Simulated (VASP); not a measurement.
# P: single point with PBE

P:

```
P
1.0
     1.74777    1.00907    3.13630
    -1.74777    1.00907    3.13630
     0.00000   -2.01815    3.13630
P
2
Direct
  0.22775 0.22775 0.22775
  0.77225 0.77225 0.77225
```

```yaml
Program: VASP 6.6.1
Task: single point
Functional: PBE
Potentials_or_basis: VASP PAW PBE potentials, release 64 (P)
Cutoff: 520 eV
k_mesh: 18 × 18 × 18
Occupations: gaussian, width 0.1 eV
Spin: no spin polarisation
```

```
Pressure               : -1.5 GPa
Largest force          : 0.040 eV/Å
Band gap on the k mesh : zero (bands 5 and 6 overlap by 0.70 eV)
```

Forces on the atoms (eV/Å):
```
P    0.000  0.000 -0.040
P    0.000  0.000  0.040
```

Stress tensor (GPa, compression positive):
```
-1.62  0.00  0.00
 0.00 -1.62  0.00
 0.00  0.00 -1.36
```

Levels at points of the mesh, in eV from the Fermi level:
```
           k point  band 2  band 3  band 4  band 5  band 6  band 7  band 8  band 9
(0.00, 0.00, 0.00)   -3.76   -3.01   -2.86   -2.86    1.37    2.65    2.65    5.74
(0.50, 0.00, 0.00)  -11.76   -3.72   -3.22   -0.67   -0.23    0.20    0.49    8.90
(0.50, 0.50, 0.00)   -9.86   -6.78   -5.31   -5.24    0.25    5.95    7.25    8.10
(0.50, 0.50, 0.50)  -10.74   -2.76   -2.76   -0.17   -0.17   -0.05    2.11    8.70
```

Run time: 3 min on 1 thread of Intel(R) Xeon(R) 6975P-C (Granite Rapids), on a shared host, peak memory 0.29 GiB.
